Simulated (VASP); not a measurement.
## Si33C31 (a cell with a defect): single point with PBEsol

System: Si33C31 (a cell with a defect).

```
Si C
1.0
     8.71371    0.00000    0.00000
     0.00000    8.71371    0.00000
     0.00000    0.00000    8.71371
Si C
33 31
Cartesian
  8.7109 8.7108 8.7089
  0.0217 0.0216 4.3484
  0.0216 4.3503 0.0197
  0.0049 4.3520 4.3501
  4.3505 0.0216 0.0197
  4.3520 0.0050 4.3500
  4.3521 4.3519 0.0027
  4.2024 4.2019 4.2004
  5.4490 5.4498 5.4473
  2.1827 2.1826 8.7089
  2.1603 2.1604 4.3478
  2.1586 6.5426 0.0193
  2.1785 6.5429 4.3488
  6.5427 2.1587 0.0193
  6.5431 2.1782 4.3489
  6.5433 6.5430 8.7132
  6.6932 6.6935 4.1980
  2.1829 8.7108 2.1809
  2.1586 0.0212 6.5407
  2.1603 4.3498 2.1582
  2.1784 4.3508 6.5411
  6.5427 0.0211 2.1565
  6.5433 0.0015 6.5413
  6.5431 4.3509 2.1766
  6.6931 4.2000 6.6908
  8.7109 2.1827 2.1807
  0.0212 2.1585 6.5406
  0.0211 6.5425 2.1566
  0.0016 6.5430 6.5413
  4.3498 2.1603 2.1581
  4.3510 2.1782 6.5412
  4.3510 6.5429 2.1764
  4.1993 6.6934 6.6915
  1.0921 1.0921 1.0901
  1.0928 1.0930 5.4467
  1.0928 5.4488 1.0910
  1.0930 5.4499 5.4480
  5.4486 1.0931 1.0909
  5.4500 1.0929 5.4480
  5.4500 5.4498 1.0909
  3.2667 3.2669 1.0902
  3.2209 3.2209 5.4520
  3.2664 7.6322 1.0922
  3.2204 7.6808 5.4429
  7.6322 3.2665 1.0922
  7.6806 3.2205 5.4430
  7.6319 7.6319 1.0897
  7.6778 7.6778 5.4526
  3.2668 1.0924 3.2647
  3.2664 1.0942 7.6304
  3.2208 5.4537 3.2189
  3.2205 5.4450 7.6786
  7.6322 1.0941 3.2643
  7.6319 1.0918 7.6301
  7.6804 5.4451 3.2188
  7.6778 5.4546 7.6756
  1.0922 3.2669 3.2646
  1.0941 3.2664 7.6303
  1.0941 7.6322 3.2643
  1.0917 7.6320 7.6300
  5.4537 3.2208 3.2189
  5.4451 3.2207 7.6784
  5.4449 7.6808 3.2184
  5.4545 7.6777 7.6757
```

```yaml
Program: VASP 6.6.1
Task: single point
Functional: PBEsol
Potentials_or_basis: VASP PAW PBE potentials, release 64 (Si, C)
Cutoff: 520 eV
k_mesh: 1 × 1 × 1, shifted
Occupations: fermi-dirac, width 0.05 eV
Spin: collinear spin
Dipole_correction: no
Charge: -1
Further_INCAR_settings: LREAL = Auto; ALGO = Normal; EDIFF = 1e-06; NBANDS = 170; ISYM = -1; NELECT = 257.0
```

```
Largest force                                         : 0.035 eV/Å
Net moment                                            : 0.00 μB per cell
Valence electrons inside the program's atomic spheres : Si 1.69, 1.70, 1.68, 1.76, 2.03 (each value once); C 2.53, 2.57, 2.54, 2.55 (each value once)
```

Forces on the atoms (eV/Å):
```
Si   0.016  0.018  0.019
Si   0.015  0.017  0.011
Si   0.015  0.014  0.013
Si   0.010  0.017  0.014
Si   0.010  0.016  0.015
Si   0.014  0.011  0.015
Si   0.014  0.019  0.012
Si   0.009  0.019  0.011
Si   0.000 -0.002  0.000
Si  -0.018 -0.015  0.018
Si  -0.018 -0.019  0.012
Si  -0.020 -0.015  0.017
Si  -0.018 -0.011  0.017
Si  -0.017 -0.017  0.017
Si  -0.015 -0.013  0.016
Si  -0.018 -0.013  0.016
Si  -0.017 -0.016  0.012
Si  -0.021  0.020 -0.019
Si  -0.022  0.020 -0.016
Si  -0.020  0.012 -0.017
Si  -0.017  0.017 -0.012
Si  -0.018  0.022 -0.020
Si  -0.018  0.016 -0.016
Si  -0.014  0.016 -0.018
Si  -0.017  0.016 -0.012
Si   0.018 -0.017 -0.018
Si   0.018 -0.017 -0.013
Si   0.018 -0.013 -0.018
Si   0.015 -0.012 -0.018
Si   0.009 -0.017 -0.016
Si   0.014 -0.013 -0.014
Si   0.015 -0.011 -0.017
Si   0.019 -0.017 -0.020
C    0.004  0.002  0.004
C    0.006  0.003  0.004
C    0.004  0.002  0.003
C    0.006  0.005  0.004
C    0.008  0.001  0.003
C    0.006  0.005  0.004
C    0.006  0.005  0.006
C   -0.005 -0.008  0.006
C    0.002 -0.004 -0.002
C   -0.003 -0.003  0.001
C    0.009 -0.008 -0.003
C    0.000 -0.007  0.001
C   -0.007  0.006 -0.005
C   -0.007 -0.010  0.001
C    0.000 -0.003  0.018
C   -0.004  0.005 -0.004
C   -0.002 -0.004 -0.002
C    0.003 -0.002  0.003
C    0.004 -0.002 -0.001
C    0.000 -0.002 -0.001
C   -0.005  0.003 -0.008
C   -0.003 -0.002  0.004
C   -0.001  0.013 -0.002
C    0.006 -0.006 -0.004
C    0.000 -0.006 -0.001
C    0.001 -0.003 -0.001
C    0.006 -0.008 -0.007
C    0.002 -0.003  0.003
C    0.001  0.002 -0.003
C    0.001 -0.008  0.006
C    0.019 -0.002 -0.001
```

Levels at points of the mesh, in eV from the Fermi level:
Spin up:
| k point | band 125 | band 126 | band 127 | band 128 | band 129 | band 130 | band 131 | band 132 |
| --- | --- | --- | --- | --- | --- | --- | --- | --- |
| (0.25, 0.25, 0.25) | -2.39 | -2.17 | -1.62 | -1.62 | 0.01 | 0.21 | 0.21 | 1.40 |
Spin down:
```csv
k point,band 125,band 126,band 127,band 128,band 129,band 130,band 131,band 132
"(0.25, 0.25, 0.25)",-2.39,-2.17,-1.62,-1.62,0.01,0.21,0.21,1.41
```

It took 7.1 min on 1 thread of Intel(R) Xeon(R) 6975P-C (Granite Rapids), with other jobs on the host, peak memory 0.99 GiB.

Caveat: the cell carries a net charge on a neutralising background, which shifts energy and pressure; the cell is charged against a uniform background, so pressure and absolute levels hang on convention; the PAW data sets were made with another functional, which shifts forces and pressure a little.
